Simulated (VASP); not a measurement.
# Na2Pd2O3 in VASP: notebook

The runs below take Na2Pd2O3 through relaxation of cell and atoms, with PBE.

All numbers are computed with VASP 6.6.1; they aren't measurements. Logs are shortened: lines on timing, memory, paths and dates and some standing lists are left out, and cuts for length are marked.

### Step 1. The cell of the first run

The structure is trigonal, space group P-3m1 (No. 164). Conventional cell: a = 4.066 Å, b = 4.066 Å, c = 7.305 Å, α = 90.00°, β = 90.00°, γ = 120.00°. Within 3.6 Å of Na (site symmetry 3m) lie 6 Pd at 2.71 to 2.77 Å and 1 Na at 2.82 Å and 6 O at 3.03 Å. Pd (site symmetry 3m) has 3 Pd at 2.35 Å and 6 Na at 2.71 to 2.77 Å within 3.1 Å. O (site symmetry 2/m) has 4 O at 2.03 Å within 2.7 Å.

The cell was generated, and may not be a known phase.

### Step 2. Relaxation of cell and atoms, PBE

The input, INCAR:

```
SYSTEM = Na2Pd2O3
PREC = Accurate
ENCUT = 600
EDIFF = 1E-7
ISMEAR = 0
SIGMA = 0.15
LREAL = .FALSE.
LASPH = .TRUE.
NELM = 120
ALGO = Normal
ISIF = 3
LWAVE = .FALSE.
LCHARG = .FALSE.
GGA = PE
IBRION = 2
NSW = 36
EDIFFG = -0.08
GGA_COMPAT = .FALSE.
NELMIN = 4
```

The input, KPOINTS:

```
regular mesh
0
G
  3 3 2
  0 0 0
```

The input, POSCAR:

```
Na2Pd2O3
1.0
    4.0657736400      0.0000000000      0.0000000000
   -2.0328868200      3.5210632600      0.0000000000
    0.0000000000      0.0000000000      7.3046957800
Na Pd O
2 2 3
Direct
    0.0000000000      0.0000000000      0.1930799300
    0.0000000000      0.0000000000      0.8069200700
    0.3333333300      0.6666666700      0.9923641500
    0.6666666700      0.3333333300      0.0076358500
    0.5000000000      0.0000000000      0.5000000000
    0.0000000000      0.5000000000      0.5000000000
    0.5000000000      0.5000000000      0.5000000000
```

Potentials or basis: VASP PAW PBE potentials, release 64 (Na_pv, Pd, O).

The run is started by

```sh
cat potpaw_PBE.64/Na_pv/POTCAR potpaw_PBE.64/Pd/POTCAR potpaw_PBE.64/O/POTCAR > POTCAR
mpirun -np 1 vasp_std > vasp.out
```

OUTCAR:

```text
SYSTEM = Na2Pd2O3
   PREC = Accurate
   ENCUT = 600
   EDIFF = 1E-7
   ISMEAR = 0
   LREAL = .FALSE.
   LASPH = .TRUE.
   NELM = 120
   ISIF = 3
   GGA = PE
   IBRION = 2
   NSW = 36
   EDIFFG = -0.08
   NELMIN = 4

 ion  position               nearest neighbor table
   1  0.000  0.000  0.193-   4 2.71   4 2.71   4 2.71   3 2.77   3 2.77   3 2.77
   2  0.000  0.000  0.807-   3 2.71   3 2.71   3 2.71   4 2.77   4 2.77   4 2.77
   3  0.333  0.667  0.992-   4 2.35   4 2.35   4 2.35   2 2.71   2 2.71   2 2.71   1 2.77   1 2.77
                             1 2.77
   4  0.667  0.333  0.008-   3 2.35   3 2.35   3 2.35   1 2.71   1 2.71   1 2.71   2 2.77   2 2.77
                             2 2.77
   5  0.500  0.000  0.500-
   6  0.000  0.500  0.500-
   7  0.500  0.500  0.500-

  LATTYP: Found a hexagonal cell.
 ALAT       =     4.0657736400
 C/A-ratio  =     1.7966312015

  Lattice vectors:

 A1 = (   4.0657736400,   0.0000000000,   0.0000000000)
 A2 = (  -2.0328868200,   3.5210632600,   0.0000000000)
 A3 = (   0.0000000000,   0.0000000000,   7.3046957800)

Analysis of symmetry for initial positions (statically):
=====================================================================
 Subroutine PRICEL returns:
 Original cell was already a primitive cell.

 Routine SETGRP: Setting up the symmetry group for a
 hexagonal supercell.

 Subroutine GETGRP returns: Found 12 space group operations
 (whereof 12 operations were pure point group operations)
 out of a pool of 24 trial point group operations.

The static configuration has the point symmetry D_3d.

Analysis of symmetry for dynamics (positions and initial velocities):
=====================================================================
 Subroutine PRICEL returns:
 Original cell was already a primitive cell.

 Routine SETGRP: Setting up the symmetry group for a
 hexagonal supercell.

 Subroutine GETGRP returns: Found 12 space group operations
 (whereof 12 operations were pure point group operations)
 out of a pool of 24 trial point group operations.

The dynamic configuration has the point symmetry D_3d.

 Subroutine INISYM returns: Found 12 space group operations
 (whereof 12 operations are pure point group operations),
 and found     1 'primitive' translations

----------------------------------------------------------------------------------------

                                     Primitive cell

  volume of cell :     104.5729

  direct lattice vectors                    reciprocal lattice vectors
     4.065773640  0.000000000  0.000000000     0.245955650  0.142002561  0.000000000
    -2.032886820  3.521063260  0.000000000     0.000000000  0.284005122  0.000000000
     0.000000000  0.000000000  7.304695780     0.000000000  0.000000000  0.136898241

  length of vectors
     4.065773640  4.065773641  7.304695780     0.284005122  0.284005122  0.136898241

  position of ions in fractional coordinates (direct lattice)
     0.000000000  0.000000000  0.193079930
     0.000000000  0.000000000  0.806920070
     0.333333330  0.666666670  0.992364150
     0.666666670  0.333333330  0.007635850
     0.500000000  0.000000000  0.500000000
     0.000000000  0.500000000  0.500000000
     0.500000000  0.500000000  0.500000000

  ion indices of the primitive-cell ions
   primitive index   ion index
                 1           1
                 2           2
                 3           3
                 4           4
                 5           5
                 6           6
                 7           7

----------------------------------------------------------------------------------------

 KPOINTS: regular mesh

Automatic generation of k-mesh.
 Grid dimensions read from file:
 generate k-points for:    3    3    2

 Generating k-lattice:

  Cartesian coordinates                     Fractional coordinates (reciprocal lattice)
     0.081985217  0.047334187  0.000000000     0.333333333  0.000000000  0.000000000
     0.000000000  0.094668374  0.000000000     0.000000000  0.333333333  0.000000000
     0.000000000  0.000000000  0.068449120     0.000000000  0.000000000  0.500000000

  Length of vectors
     0.094668374  0.094668374  0.068449120

  Shift w.r.t. Gamma in fractional coordinates (k-lattice)
     0.000000000  0.000000000  0.000000000

 Subroutine IBZKPT returns following result:
 ===========================================

 Found      6 irreducible k-points:

 Following reciprocal coordinates:
            Coordinates               Weight
  0.000000  0.000000  0.000000      1.000000
  0.333333 -0.000000  0.000000      6.000000
  0.333333  0.333333  0.000000      2.000000
  0.000000  0.000000  0.500000      1.000000
  0.333333 -0.000000  0.500000      6.000000
  0.333333  0.333333  0.500000      2.000000
   k-points           NKPTS =      6   k-points in BZ     NKDIM =      6   number of bands    NBANDS=     31
   number of dos      NEDOS =    301   number of ions     NIONS =      7
   total plane-waves  NPLWV =  61440
   dimension x,y,z NGX =    32 NGY =   32 NGZ =   60
   dimension x,y,z NGXF=    64 NGYF=   64 NGZF=  120
   ions per type =               2   2   3
   NGX,Y,Z   is equivalent  to a cutoff of  13.08, 13.08, 13.66 a.u.
   NGXF,Y,Z  is equivalent  to a cutoff of  26.17, 26.17, 27.31 a.u.
 SYSTEM =  Na2Pd2O3
   PREC   = accura    normal or accurate (medium, high low for compatibility)
   ISTART =      0    job   : 0-new  1-cont  2-samecut
   ICHARG =      2    charge: 1-file 2-atom 10-const
   ISPIN  =      1    spin polarized calculation?
   LNONCOLLINEAR =      F non collinear calculations
   LSORBIT =      F    spin-orbit coupling
   LASPH  =      T    aspherical Exc in radial PAW
   ENCUT  =  600.0 eV  44.10 Ry    6.64 a.u.   8.12  8.12 14.59*2*pi/ulx,y,z
   NELM   =    120;   NELMIN=  4; NELMDL= -5     # of ELM steps
   EDIFF  = 0.1E-06   stopping-criterion for ELM
   LREAL  =      F    real-space projection
   EDIFFG = -.8E-01   stopping-criterion for IOM
   NSW    =     36    number of steps for IOM
   IBRION =      2    ionic relax: 0-MD 1-quasi-New 2-CG
   NFREE  =      1    steps in history (QN), initial steepest desc. (CG)
   ISIF   =      3    stress and relaxation
   ISYM   =      2    0-nonsym 1-usesym 2-fastsym
   POTIM  = 0.5000    time-step for ionic-motion
   TEBEG  =    0.0;   TEEND  =   0.0 temperature during run
   PSTRESS=    0.0 pullay stress
   NELECT =      52.0000    total number of electrons
   NUPDOWN=      -1.0000    fix difference up-down
   EMIN   =  10.00;   EMAX   =-10.00  energy-range for DOS
   EFERMI =   0.00;   METHOD = LEGACY
   ISMEAR =     0;   SIGMA  =   0.15  broadening in eV -4-tet -1-fermi 0-gaus
   EFERMI_NEDOS =   21; number of points for ismear=-14 and -15
   IALGO  =     38    algorithm
   IMIX   =      4    mixing-type and parameters
     AMIX     =   0.40;   BMIX     =  1.00
     AMIX_MAG =   1.60;   BMIX_MAG =  1.00
  volume/ion in A,a.u.               =      14.94       100.81
  Fermi-wavevector in a.u.,A,eV,Ry     =   1.296989  2.450953 22.887448  1.682180
  Thomas-Fermi vector in A             =   2.428410
   LORBIT       =      0    0 simple, 1 ext, 2 COOP (PROOUT), +10 PAW based schemes
   GGA     = PE    functional components
   LHFCALC =     F    Hartree Fock is set to
   AEXX    =    0.0000 exact exchange contribution
   IVDW    =     0    specifies the selected vdW correction
   LEPSILON=     F    determine dielectric tensor
   LRPA    =     F    only Hartree local field effects (RPA)
 conjugate gradient relaxation of ions
 non-spin polarized calculation
 Gauss-broadening in eV      SIGMA  =   0.15
  energy-cutoff  :      600.00
  volume of cell :      104.57
 maximum number of plane-waves:      3510
   NGX = 17   NGY = 17   NGZ = 29

--------------------------------------- Ionic step        1  -------------------------------------------

 number of electron      51.9999977 magnetization

 Free energy of the ion-electron system (eV)
  ---------------------------------------------------
  ext. energy  EPLUGINS =         0.00000000
  ---------------------------------------------------
  free energy    TOTEN  =       -22.71180525 eV

  energy without entropy =      -22.65884146  energy(sigma->0) =      -22.68532335

 E-fermi :   2.6999     XC(G=0):  -9.8746

 val. band max:        2.5670865133   @ k =   0.3333   0.3333   0.5000
 cond. band min:       2.8402899852   @ k =   0.3333  -0.0000   0.0000
 fundamental gap:      0.2732034720
 Fermi energy:         2.6999168555

 k-point     1 :       0.0000    0.0000    0.0000
  band No.  band energies     occupation
      1     -20.2959      2.00000
      2     -20.2150      2.00000
      3     -20.2150      2.00000
      4     -20.1946      2.00000
      5     -20.1946      2.00000
      6     -20.1360      2.00000
[... 502 lines left out ...]
 POSITION                                       TOTAL-FORCE (eV/Angst)
 -----------------------------------------------------------------------------------
     -2.05459      3.55865      2.58273        -0.000000      0.000000     -0.180091
      0.00000      0.00000      5.38694         0.000000     -0.000000      0.180091
     -0.00000      2.37244      7.93677         0.000000     -0.000000      0.046449
      2.05459      1.18622      0.03291        -0.000000      0.000000     -0.046449
      2.05459      0.00000      3.98484         0.000000      0.000000      0.000000
      3.08188      1.77933      3.98484         0.000000      0.000000      0.000000
      1.02729      1.77933      3.98484         0.000000      0.000000      0.000000
 -----------------------------------------------------------------------------------
    total drift:                                0.000000     -0.000000     -0.000000

  FREE ENERGIE OF THE ION-ELECTRON SYSTEM (eV)
  ---------------------------------------------------
  free  energy   TOTEN  =       -25.5265884281 eV

  energy  without entropy=      -25.4228278406  energy(sigma->0) =      -25.47470813

--------------------------------------- Ionic step        9  -------------------------------------------

 number of electron      51.9999987 magnetization

 Free energy of the ion-electron system (eV)
  ---------------------------------------------------
  ext. energy  EPLUGINS =         0.00000000
  ---------------------------------------------------
  free energy    TOTEN  =       -25.54338025 eV

  energy without entropy =      -25.43784960  energy(sigma->0) =      -25.49061493

 E-fermi :   1.6532     XC(G=0):  -9.2741

 val. band max:        1.5292278278   @ k =   0.3333  -0.0000   0.5000
 cond. band min:       1.6815633460   @ k =   0.3333  -0.0000   0.0000
 fundamental gap:      0.1523355182
 Fermi energy:         1.6532281913

 k-point     1 :       0.0000    0.0000    0.0000
  band No.  band energies     occupation
      1     -20.6418      2.00000
      2     -20.5006      2.00000
      3     -20.4918      2.00000
      4     -20.4918      2.00000
      5     -20.4748      2.00000
      6     -20.4748      2.00000
[... 215 lines left out ...]
 POSITION                                       TOTAL-FORCE (eV/Angst)
 -----------------------------------------------------------------------------------
      0.00000     -0.00000      2.55160        -0.000000     -0.000000     -0.001953
      0.00000      0.00000      5.43959         0.000000      0.000000      0.001953
     -0.00000      2.38949      7.95920         0.000000      0.000000      0.058750
      2.06936      1.19475      0.03199        -0.000000     -0.000000     -0.058750
      2.06936     -0.00000      3.99559        -0.000000     -0.000000     -0.000000
     -1.03468      1.79212      3.99559        -0.000000     -0.000000     -0.000000
      1.03468      1.79212      3.99559        -0.000000     -0.000000     -0.000000
 -----------------------------------------------------------------------------------
    total drift:                               -0.000000      0.000000     -0.000000

  FREE ENERGIE OF THE ION-ELECTRON SYSTEM (eV)
  ---------------------------------------------------
  free  energy   TOTEN  =       -25.5433802514 eV

  energy  without entropy=      -25.4378496006  energy(sigma->0) =      -25.49061493

 reached required accuracy - stopping structural energy minimisation
```

It took 3.8 min on 1 thread of Intel Xeon 8481C, shared host; peak memory 0.26 GiB.

Results:

```
Free energy                           : -25.5434 eV
Relaxed volume                        : 16.93 Å³/atom
Relaxed cell                          : a = 4.139 Å, b = 4.139 Å, c = 7.991 Å, α = 90.00°, β = 90.00°, γ = 120.00°
Space group after relaxing (to 0.1 Å) : P6/mmm (No. 191)
Energy gained by relaxing             : 404.5 meV/atom
Ionic steps                           : 9
Pressure after relaxing               : 0.0 GPa
Largest force after relaxing          : 0.059 eV/Å
Band gap on the k mesh                : zero (bands 26 and 27 overlap by 0.08 eV)
```

Forces on the atoms (eV/Å):
```
Na   0.000  0.000 -0.002
Na   0.000  0.000  0.002
Pd   0.000  0.000  0.059
Pd   0.000  0.000 -0.059
O    0.000  0.000  0.000
O    0.000  0.000  0.000
O    0.000  0.000  0.000
```

Stress tensor (GPa, compression positive):
```
-0.11  0.00  0.00
 0.00 -0.11  0.00
 0.00  0.00  0.16
```

Step by step:
| step | energy change (eV) | largest force (eV/Å) | pressure (GPa) | volume (Å³) |
| --- | --- | --- | --- | --- |
| 1 | 0.0000 | 3.1755 | 10.35 | 104.57 |
| 2 | -1.0361 | 1.9096 | -2.69 | 119.85 |
| 3 | -1.0641 | 1.7476 | -4.17 | 122.98 |
| 4 | -1.6515 | 1.5055 | -3.31 | 120.00 |
| 5 | -2.5829 | 0.7449 | 2.37 | 112.03 |
| 6 | -2.6030 | 0.4322 | 5.32 | 109.70 |
| 7 | -2.8116 | 0.0926 | 1.91 | 115.61 |
| 8 | -2.8148 | 0.1801 | 1.52 | 116.54 |
| 9 | -2.8316 | 0.0588 | -0.02 | 118.54 |

Final structure:
```
CELL_PARAMETERS angstrom
4.13872 0.00000 0.00000
-2.06936 3.58424 0.00000
0.00000 0.00000 7.99119
ATOMIC_POSITIONS crystal
Na 0.00000 0.00000 0.31930
Na 0.00000 0.00000 0.68070
Pd 0.33333 0.66667 0.99600
Pd 0.66667 0.33333 0.00400
O 0.50000 0.00000 0.50000
O 0.00000 0.50000 0.50000
O 0.50000 0.50000 0.50000
```

Caveat: the k points lie up to 0.58 Å⁻¹ apart in the final cell; the relaxation stopped at a loose force limit of 0.08 eV/Å, so its end isn't a converged minimum.

### Step 3. Relaxation of cell and atoms, PBE

This run uses another cell than the first one, of 17.29 Å³/atom.

The input, INCAR:

```
PREC = Accurate
ENCUT = 600
EDIFF = 1E-7
ISMEAR = 0
SIGMA = 0.15
LREAL = False
LASPH = True
NELM = 120
ALGO = Normal
ISIF = 3
LWAVE = False
LCHARG = False
GGA = PE
IBRION = 2
NSW = 36
EDIFFG = -0.08
GGA_COMPAT = False
NELMIN = 4
```

The input, KPOINTS:

```
Automatic mesh
0
Gamma
  3 3 2
```

The input, POSCAR:

```
Na2Pd2O3
1.0
    5.0512578600      0.0000000000      0.0000000000
   -2.5256289300      4.3745176300      0.0000000000
    0.0000000000      0.0000000000      5.4758204600
Na Pd O
2 2 3
Direct
    0.3333333300      0.6666666700      0.5000000000
    0.6666666700      0.3333333300      0.5000000000
    0.0000000000      0.0000000000      0.5000000000
    0.0000000000      0.0000000000      0.0000000000
    0.5000000000      0.0000000000      0.0000000000
    0.0000000000      0.5000000000      0.0000000000
    0.5000000000      0.5000000000      0.0000000000
```

Potentials or basis: VASP PAW PBE potentials, release 64 (Na_pv, Pd, O).

The run is started by

```sh
cat potpaw_PBE.64/Na_pv/POTCAR potpaw_PBE.64/Pd/POTCAR potpaw_PBE.64/O/POTCAR > POTCAR
mpirun -np 1 vasp_std > vasp.out
```

It took 2 min on 1 thread of Intel Xeon 8481C, shared host; peak memory 0.29 GiB.

Results (log left out):

```
Free energy                           : -25.9983 eV
Relaxed volume                        : 13.31 Å³/atom
Relaxed cell                          : a = 4.693 Å, b = 4.693 Å, c = 4.883 Å, α = 90.00°, β = 90.00°, γ = 120.00°
Space group after relaxing (to 0.1 Å) : P6/mmm (No. 191)
Energy gained by relaxing             : 199.3 meV/atom
Ionic steps                           : 4
Pressure after relaxing               : 0.1 GPa
Band gap on the k mesh                : 0.15 eV
```

Stress tensor (GPa, compression positive):
```
 0.27  0.00  0.00
 0.00  0.27  0.00
 0.00  0.00 -0.17
```

Step by step:
| step | energy change (eV) | largest force (eV/Å) | pressure (GPa) | volume (Å³) |
| --- | --- | --- | --- | --- |
| 1 | 0.0000 | 0.0000 | -11.69 | 121.00 |
| 2 | -1.2638 | 0.0000 | -5.21 | 100.20 |
| 3 | -1.3937 | 0.0000 | -0.50 | 93.82 |
| 4 | -1.3948 | 0.0000 | 0.12 | 93.15 |

Final structure:
```
Na Pd O
1.0
     4.69308    0.00000    0.00000
    -2.34654    4.06433    0.00000
     0.00000    0.00000    4.88334
Na Pd O
2 2 3
Cartesian
  0.0000 2.7096 2.4417
  2.3465 1.3548 2.4417
  0.0000 0.0000 2.4417
  0.0000 0.0000 4.8833
  2.3465 0.0000 4.8833
  -1.1733 2.0322 4.8833
  1.1733 2.0322 4.8833
```

Levels at points of the mesh, in eV from the valence-band top:
| k point | band 24 | band 25 | band 26 | band 27 | band 28 | band 29 |
| --- | --- | --- | --- | --- | --- | --- |
| (0.00, 0.00, 0.00) | -0.59 | -0.23 | -0.23 | 0.56 | 0.69 | 0.69 |
| (0.00, 0.00, 0.50) | -0.99 | -0.99 | -0.59 | 0.32 | 0.70 | 0.70 |

Caveat: the k points lie up to 0.64 Å⁻¹ apart in the final cell; the volume moved by over 15 % at a fixed basis, so the end points are rough. A k mesh can miss the band edges.

The gap in the log of VASP goes by the Fermi energy; the results here count the filled bands.